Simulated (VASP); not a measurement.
# Te2Mo (P6_3/mmc) in VASP: notebook, part 2 of 2

VASP 6.6.1. Earlier steps stand in the parts before.

### 3 Relaxation of the atoms, PBE (strain along c alone, the other axes held: -4.0 %)

The input, INCAR:

```
SYSTEM = Te2Mo
PREC = Accurate ; ENCUT = 520
EDIFF = 1E-6 ; ISMEAR = 0
SIGMA = 0.02 ; LREAL = .False.
LASPH = .True. ; NELM = 60
ALGO = Normal ; ISIF = 2
LWAVE = .False. ; LCHARG = .False.
GGA = PE ; IBRION = 2
NSW = 60 ; EDIFFG = -0.008
KPAR = 2
```

The input, KPOINTS:

```
Automatic mesh
0
Gamma
  12 12 2
  0 0 0
```

The input, POSCAR:

```
Te2Mo
1.0
    3.5566632826      0.0000000000      0.0000000000
   -1.7783316413      3.0801607555      0.0000000000
    0.0000000000      0.0000000000     14.7183472974
Te Mo
4 2
Direct
    0.3333333333      0.6666666667      0.6296733378
    0.6666666667      0.3333333333      0.1296733378
    0.6666666667      0.3333333333      0.3703266622
    0.3333333333      0.6666666667      0.8703266622
    0.3333333333      0.6666666667      0.2500000000
    0.6666666667      0.3333333333      0.7500000000
```

Potentials or basis: VASP PAW PBE potentials, release 64 (Te, Mo_sv).

On the command line:

```console
$ cat potpaw_PBE.64/Te/POTCAR potpaw_PBE.64/Mo_sv/POTCAR > POTCAR
$ mpirun -np 2 vasp_std > vasp.out
```

OUTCAR:

```text
SYSTEM = Te2Mo
   PREC = Accurate
   ENCUT = 520
   EDIFF = 1E-6
   ISMEAR = 0
   LREAL = .False.
   LASPH = .True.
   NELM = 60
   ISIF = 2
   GGA = PE
   IBRION = 2
   NSW = 60
   EDIFFG = -0.008

 ion  position               nearest neighbor table
   1  0.333  0.667  0.630-   6 2.71   6 2.71   6 2.71   4 3.54
   2  0.667  0.333  0.130-   5 2.71   5 2.71   5 2.71   3 3.54
   3  0.667  0.333  0.370-   5 2.71   5 2.71   5 2.71   2 3.54
   4  0.333  0.667  0.870-   6 2.71   6 2.71   6 2.71   1 3.54
   5  0.333  0.667  0.250-   2 2.71   3 2.71   2 2.71   3 2.71   2 2.71   3 2.71
   6  0.667  0.333  0.750-   1 2.71   4 2.71   1 2.71   4 2.71   1 2.71   4 2.71

  LATTYP: Found a hexagonal cell.
 ALAT       =     3.5566632826
 C/A-ratio  =     4.1382459142

  Lattice vectors:

 A1 = (   3.5566632826,   0.0000000000,   0.0000000000)
 A2 = (  -1.7783316413,   3.0801607555,   0.0000000000)
 A3 = (   0.0000000000,   0.0000000000,  14.7183472974)

Analysis of symmetry for initial positions (statically):
=====================================================================
 Subroutine PRICEL returns:
 Original cell was already a primitive cell.

 Routine SETGRP: Setting up the symmetry group for a
 hexagonal supercell.

 Subroutine GETGRP returns: Found 24 space group operations
 (whereof 12 operations were pure point group operations)
 out of a pool of 24 trial point group operations.

The static configuration has the point symmetry D_3d.
 The point group associated with its full space group is D_6h.

Analysis of symmetry for dynamics (positions and initial velocities):
=====================================================================
 Subroutine PRICEL returns:
 Original cell was already a primitive cell.

 Routine SETGRP: Setting up the symmetry group for a
 hexagonal supercell.

 Subroutine GETGRP returns: Found 24 space group operations
 (whereof 12 operations were pure point group operations)
 out of a pool of 24 trial point group operations.

The dynamic configuration has the point symmetry D_3d.
 The point group associated with its full space group is D_6h.

 Subroutine INISYM returns: Found 24 space group operations
 (whereof 12 operations are pure point group operations),
 and found     1 'primitive' translations

----------------------------------------------------------------------------------------

                                     Primitive cell

  volume of cell :     161.2409

  direct lattice vectors                    reciprocal lattice vectors
     3.556663283  0.000000000  0.000000000     0.281162404  0.162329190  0.000000000
    -1.778331641  3.080160756  0.000000000     0.000000000  0.324658380  0.000000000
     0.000000000  0.000000000 14.718347297     0.000000000  0.000000000  0.067942411

  length of vectors
     3.556663283  3.556663283 14.718347297     0.324658380  0.324658380  0.067942411

  position of ions in fractional coordinates (direct lattice)
     0.333333333  0.666666667  0.629673338
     0.666666667  0.333333333  0.129673338
     0.666666667  0.333333333  0.370326662
     0.333333333  0.666666667  0.870326662
     0.333333333  0.666666667  0.250000000
     0.666666667  0.333333333  0.750000000

  ion indices of the primitive-cell ions
   primitive index   ion index
                 1           1
                 2           2
                 3           3
[... 37 lines left out ...]
  0.416667  0.000000  0.000000      6.000000
[... 16 lines left out ...]
  0.250000  0.000000  0.500000      6.000000
  0.333333 -0.000000  0.500000      6.000000
 [... further k-points ...]
   k-points           NKPTS =     38   k-points in BZ     NKDIM =     38   number of bands    NBANDS=     31
   number of dos      NEDOS =    301   number of ions     NIONS =      6
   total plane-waves  NPLWV =  87808
   dimension x,y,z NGX =    28 NGY =   28 NGZ =  112
   dimension x,y,z NGXF=    56 NGYF=   56 NGZF=  224
   ions per type =               4   2
   NGX,Y,Z   is equivalent  to a cutoff of  13.09, 13.09, 12.65 a.u.
   NGXF,Y,Z  is equivalent  to a cutoff of  26.18, 26.18, 25.30 a.u.
 SYSTEM =  Te2Mo
   PREC   = accura    normal or accurate (medium, high low for compatibility)
   ISTART =      0    job   : 0-new  1-cont  2-samecut
   ICHARG =      2    charge: 1-file 2-atom 10-const
   ISPIN  =      1    spin polarized calculation?
   LNONCOLLINEAR =      F non collinear calculations
   LSORBIT =      F    spin-orbit coupling
   LASPH  =      T    aspherical Exc in radial PAW
   ENCUT  =  520.0 eV  38.22 Ry    6.18 a.u.   6.61  6.61 27.37*2*pi/ulx,y,z
   NELM   =     60;   NELMIN=  2; NELMDL= -5     # of ELM steps
   EDIFF  = 0.1E-05   stopping-criterion for ELM
   LREAL  =      F    real-space projection
   EDIFFG = -.8E-02   stopping-criterion for IOM
   NSW    =     60    number of steps for IOM
   IBRION =      2    ionic relax: 0-MD 1-quasi-New 2-CG
   NFREE  =      1    steps in history (QN), initial steepest desc. (CG)
   ISIF   =      2    stress and relaxation
   ISYM   =      2    0-nonsym 1-usesym 2-fastsym
   POTIM  = 0.5000    time-step for ionic-motion
   TEBEG  =    0.0;   TEEND  =   0.0 temperature during run
   PSTRESS=    0.0 pullay stress
   NELECT =      52.0000    total number of electrons
   NUPDOWN=      -1.0000    fix difference up-down
   EMIN   =  10.00;   EMAX   =-10.00  energy-range for DOS
   EFERMI =   0.00;   METHOD = LEGACY
   ISMEAR =     0;   SIGMA  =   0.02  broadening in eV -4-tet -1-fermi 0-gaus
   EFERMI_NEDOS =   21; number of points for ismear=-14 and -15
   IALGO  =     38    algorithm
   IMIX   =      4    mixing-type and parameters
     AMIX     =   0.40;   BMIX     =  1.00
     AMIX_MAG =   1.60;   BMIX_MAG =  1.00
  volume/ion in A,a.u.               =      26.87       181.35
  Fermi-wavevector in a.u.,A,eV,Ry     =   1.122667  2.121533 17.148522  1.260381
  Thomas-Fermi vector in A             =   2.259328
   LORBIT       =      0    0 simple, 1 ext, 2 COOP (PROOUT), +10 PAW based schemes
   GGA     = PE    functional components
   LHFCALC =     F    Hartree Fock is set to
   AEXX    =    0.0000 exact exchange contribution
   IVDW    =     0    specifies the selected vdW correction
   LEPSILON=     F    determine dielectric tensor
   LRPA    =     F    only Hartree local field effects (RPA)
 conjugate gradient relaxation of ions
 non-spin polarized calculation
 Gauss-broadening in eV      SIGMA  =   0.02
  energy-cutoff  :      520.00
  volume of cell :      161.24
 maximum number of plane-waves:      4399
 NGX is ok and might be reduce to    28

--------------------------------------- Ionic step        1  -------------------------------------------

 number of electron      52.0000002 magnetization

 Free energy of the ion-electron system (eV)
  ---------------------------------------------------
  ext. energy  EPLUGINS =         0.00000000
  ---------------------------------------------------
  free energy    TOTEN  =       -36.03152074 eV

  energy without entropy =      -36.03152074  energy(sigma->0) =      -36.03152074

------------------------ aborting loop because EDIFF is reached ----------------------------------------

  FORCE on cell =-STRESS in cart. coord.  units (eV):
  Direction    XX          YY          ZZ          XY          YZ          ZX
  --------------------------------------------------------------------------------------
  -------------------------------------------------------------------------------------
  Total        1.3974511      1.3974511      3.9182961     -0.0000000      0.0000000      0.0000000
  in kB       13.8858359     13.8858359     38.9343249     -0.0000000      0.0000000      0.0000000
  external PRESSURE =      22.2353322 kB  Pullay stress =       0.0000000 kB
[... 27 lines left out ...]
--------------------------------------- Ionic step        2  -------------------------------------------

 number of electron      52.0000003 magnetization

 E-fermi :   7.3225     XC(G=0):  -9.9926

 val. band max:        7.1113651531   @ k =   0.3333   0.3333   0.0000
 cond. band min:       8.0902139688   @ k =   0.2500   0.1667   0.0000
 fundamental gap:      0.9788488157
 Fermi energy:         7.3224903130

 k-point     1 :       0.0000    0.0000    0.0000
  band No.  band energies     occupation
      1     -53.6182      2.00000
      2     -53.6182      2.00000
      3     -27.7640      2.00000
      4     -27.7640      2.00000
      5     -27.6668      2.00000
      6     -27.6668      2.00000
[... 846 lines left out ...]
--------------------------------------- Ionic step        3  -------------------------------------------

 number of electron      52.0000003 magnetization

 Free energy of the ion-electron system (eV)
  ---------------------------------------------------
  ext. energy  EPLUGINS =         0.00000000
  ---------------------------------------------------
  free energy    TOTEN  =       -36.06900630 eV

  energy without entropy =      -36.06900630  energy(sigma->0) =      -36.06900630

 E-fermi :   7.3014     XC(G=0): -10.0054

 val. band max:        7.1280478870   @ k =   0.3333   0.3333   0.0000
 cond. band min:       8.0689193178   @ k =   0.2500   0.1667   0.0000
 fundamental gap:      0.9408714308
 Fermi energy:         7.3013720584

 k-point     1 :       0.0000    0.0000    0.0000
  band No.  band energies     occupation
      1     -53.6221      2.00000
      2     -53.6221      2.00000
      3     -27.7668      2.00000
      4     -27.7668      2.00000
      5     -27.6650      2.00000
      6     -27.6650      2.00000
[... 840 lines left out ...]
  FREE ENERGIE OF THE ION-ELECTRON SYSTEM (eV)
  ---------------------------------------------------
  free  energy   TOTEN  =       -36.0690062961 eV

  energy  without entropy=      -36.0690062961  energy(sigma->0) =      -36.06900630

 reached required accuracy - stopping structural energy minimisation
```

Run time: 1.8 min. Hardware: 2 MPI ranks of AMD EPYC 9R45 (Zen 5), shared host; peak memory 0.36 GiB.

What came out:

```
Free energy                  : -36.0690 eV
Energy gained by relaxing    : 6.2 meV/atom
Ionic steps                  : 3
Pressure after relaxing      : 0.1 GPa
Largest force after relaxing : 0.005 eV/Å
Band gap on the k mesh       : 0.94 eV (least direct gap 1.01 eV)
```

Forces on the atoms (eV/Å):
```
Te   0.000  0.000  0.005
Te   0.000  0.000  0.005
Te   0.000  0.000 -0.005
Te   0.000  0.000 -0.005
Mo   0.000  0.000  0.000
Mo   0.000  0.000  0.000
```

The path:
```tsv
step	energy change (eV)	largest force (eV/Å)	pressure (GPa)
1	0.0000	0.5187	2.22
2	-0.0337	0.1613	0.81
3	-0.0375	0.0050	0.15
```

Final structure:
```yaml
crystal:
  lattice:
    - [3.55666, 0.00000, 0.00000]
    - [-1.77833, 3.08016, 0.00000]
    - [0.00000, 0.00000, 14.71835]
  atoms:
    - { symbol: Te, position: [0.33333, 0.66667, 0.62714] }
    - { symbol: Te, position: [0.66667, 0.33333, 0.12714] }
    - { symbol: Te, position: [0.66667, 0.33333, 0.37286] }
    - { symbol: Te, position: [0.33333, 0.66667, 0.87286] }
    - { symbol: Mo, position: [0.33333, 0.66667, 0.25000] }
    - { symbol: Mo, position: [0.66667, 0.33333, 0.75000] }
```

Levels at points of the mesh, in eV from the valence-band top:
```tsv
k point	band 23	band 24	band 25	band 26	band 27	band 28	band 29	band 30
(0.00, 0.00, 0.00)	-0.93	-0.82	-0.64	-0.04	2.94	2.94	3.00	3.00
(0.50, 0.00, 0.00)	-0.82	-0.80	-0.46	-0.32	1.31	1.35	1.55	1.77
(0.00, 0.00, 0.50)	-0.94	-0.94	-0.16	-0.16	2.96	2.96	2.96	2.96
(0.50, 0.00, 0.50)	-0.81	-0.81	-0.39	-0.39	1.33	1.33	1.67	1.67
```

Caveat: the cell differs from its parent crystal (strain along c alone, the other axes held: -4.0 %); spin-orbit coupling is left out, which moves the levels of the heavy elements; this functional lacks dispersion, which binds layers or chains, so the pressure and a relaxed spacing across them are unreliable. A k mesh can miss the band edges.

### 4 Single point, PBE (biaxial strain in the a-b plane: -2.0 %)

The input, INCAR:

```
SYSTEM = Te2Mo
ALGO = Normal
EDIFF = 1E-7
ENCUT = 520
GGA = PE
ISIF = 2
ISMEAR = 0
LASPH = .TRUE.
LCHARG = .FALSE.
LREAL = .FALSE.
LWAVE = .FALSE.
NBANDS = 35
NELM = 60
PREC = Accurate
SIGMA = 0.02
```

The input, KPOINTS:

```
k-points
0
G
  12 12 2
  0 0 0
```

The input, POSCAR:

```
Te2Mo
1.0
    3.4855300688      0.0000000000      0.0000000000
   -1.7427650344      3.0185575852      0.0000000000
    0.0000000000      0.0000000000     15.5155891830
Te Mo
4 2
Direct
    0.3333333333      0.6666666667      0.6320701658
    0.6666666667      0.3333333333      0.1320701658
    0.6666666667      0.3333333333      0.3679298342
    0.3333333333      0.6666666667      0.8679298342
    0.3333333333      0.6666666667      0.2500000000
    0.6666666667      0.3333333333      0.7500000000
```

On the command line:

```console
$ cat potpaw_PBE.64/Te/POTCAR potpaw_PBE.64/Mo_sv/POTCAR > POTCAR
$ mpirun -np 1 vasp_std > vasp.out
```

Run time: 5 min. Hardware: 1 thread of Intel Xeon Platinum 8259CL at 2.50GHz (Skylake/Cascade Lake), shared host; peak memory 0.41 GiB.

The run converged. Its results:

| Property | Result |
| --- | --- |
| Free energy | -36.0181 eV |
| Pressure | 2.2 GPa |
| Largest force | 0.086 eV/Å |
| Band gap on the k mesh | 0.95 eV (least direct gap 1.20 eV) |

Forces in eV/Å, atoms in the order of the input:
```
Te   0.000  0.000 -0.086
Te   0.000  0.000 -0.086
Te   0.000  0.000  0.086
Te   0.000  0.000  0.086
Mo   0.000  0.000  0.000
Mo   0.000  0.000  0.000
```

Stress tensor (GPa, compression positive):
```
3.01 0.00 0.00
0.00 3.01 0.00
0.00 0.00 0.61
```

Levels at points of the mesh, in eV from the valence-band top:
```
           k point  band 23  band 24  band 25  band 26  band 27  band 28  band 29  band 30
(0.00, 0.00, 0.00)    -0.83    -0.82    -0.82    -0.34     3.19     3.19     3.22     3.22
(0.50, 0.00, 0.00)    -0.87    -0.84    -0.24    -0.17     1.49     1.51     1.66     1.87
(0.00, 0.00, 0.50)    -0.82    -0.82    -0.50    -0.50     3.20     3.20     3.20     3.20
(0.50, 0.00, 0.50)    -0.85    -0.85    -0.20    -0.20     1.50     1.50     1.77     1.77
```

Caveat: the cell differs from its parent crystal (biaxial strain in the a-b plane: -2.0 %); spin-orbit coupling is left out, which moves the levels of the heavy elements; this functional lacks dispersion, which binds layers or chains, so the pressure and a relaxed spacing across them are unreliable. A k mesh can miss the band edges.

### 5 Single point, PBE (biaxial strain in the a-b plane: -2.0 %, then relaxed in part)

The input, INCAR:

```
SYSTEM = Te2Mo
ALGO = Normal
EDIFF = 1E-6
ENCUT = 520
GGA = PE
ISIF = 2
ISMEAR = 0
LASPH = .True.
LCHARG = .False.
LREAL = .False.
LWAVE = .False.
NBANDS = 35
NELM = 100
PREC = Accurate
SIGMA = 0.02
```

The input, KPOINTS:

```
k-points
0
Gamma
  12 12 2
  0 0 0
```

The input, POSCAR:

```
Te2Mo
1.0
    3.4855300688      0.0000000000      0.0000000000
   -1.7427650344      3.0185575852      0.0000000000
    0.0000000000      0.0000000000     15.5461139033
Te Mo
4 2
Direct
    0.3333333333      0.6666666667      0.6319537881
    0.6666666667      0.3333333333      0.1319537881
    0.6666666667      0.3333333333      0.3680462119
    0.3333333333      0.6666666667      0.8680462119
    0.3333333333      0.6666666667      0.2500000000
    0.6666666667      0.3333333333      0.7500000000
```

On the command line:

```console
$ cat potpaw_PBE.64/Te/POTCAR potpaw_PBE.64/Mo_sv/POTCAR > POTCAR
$ mpirun -np 1 vasp_std > vasp.out
```

Wall time 4.5 min (1 thread of Intel Xeon Platinum 8259CL at 2.50GHz (Skylake/Cascade Lake), shared host); peak memory 0.41 GiB.

The run converged. Its results:

```
Free energy            : -36.0192 eV
Pressure               : 1.9 GPa
Largest force          : 0.013 eV/Å
Band gap on the k mesh : 0.94 eV (least direct gap 1.20 eV)
```

Forces in eV/Å, atoms in the order of the input:
```
Te   0.000  0.000 -0.013
Te   0.000  0.000 -0.013
Te   0.000  0.000  0.013
Te   0.000  0.000  0.013
Mo   0.000  0.000  0.000
Mo   0.000  0.000  0.000
```

Stress tensor (GPa, compression positive):
```
2.81 0.00 0.00
0.00 2.81 0.00
0.00 0.00 0.08
```

Levels at points of the mesh, in eV from the valence-band top:
| k point | band 24 | band 25 | band 26 | band 27 | band 28 | band 29 |
| --- | --- | --- | --- | --- | --- | --- |
| (0.00, 0.00, 0.00) | -0.81 | -0.81 | -0.36 | 3.18 | 3.18 | 3.22 |
| (0.50, 0.00, 0.00) | -0.85 | -0.24 | -0.16 | 1.50 | 1.51 | 1.66 |
| (0.00, 0.00, 0.50) | -0.81 | -0.52 | -0.52 | 3.20 | 3.20 | 3.20 |
| (0.50, 0.00, 0.50) | -0.85 | -0.20 | -0.20 | 1.50 | 1.50 | 1.76 |

Caveat: the cell differs from its parent crystal (biaxial strain in the a-b plane: -2.0 %, then relaxed in part); spin-orbit coupling is left out, which moves the levels of the heavy elements; this functional lacks dispersion, which binds layers or chains, so the pressure and a relaxed spacing across them are unreliable.

### 6 Summary

| task | cell | gap on the mesh (eV) | pressure (GPa) | largest force (eV/Å) |
| --- | --- | --- | --- | --- |
| relaxation of the atoms | atoms relaxed from a = 3.557, b = 3.557, c = 14.412 Å, angles 90.0, 90.0, 120.0°, 6 atoms, atomic positions A | 0.88 | 0.4 | 0.01 |
| relaxation of the atoms | atoms relaxed from a = 3.557, b = 3.557, c = 14.718 Å, angles 90.0, 90.0, 120.0°, 6 atoms, atomic positions B | 0.94 | 0.1 | 0.01 |
| single point | a = 3.486, b = 3.486, c = 15.516 Å, angles 90.0, 90.0, 120.0°, 6 atoms, atomic positions C | 0.95 | 2.2 | 0.09 |
| single point | a = 3.486, b = 3.486, c = 15.546 Å, angles 90.0, 90.0, 120.0°, 6 atoms, atomic positions D | 0.94 | 1.9 | 0.01 |

Alike in all rows: level PBE; potentials or basis VASP PAW PBE potentials, release 64 (Te, Mo_sv); no spin polarisation; k mesh 12 × 12 × 2; cutoff (eV) 520; smearing gaussian 0.02 eV.

Caveats: spin-orbit coupling is left out, which moves the levels of the heavy elements; this functional lacks dispersion, which binds layers or chains, so the pressure and a relaxed spacing across them are unreliable.

Total energies depend on the potentials used, so only differences within one code and one set of settings carry meaning.
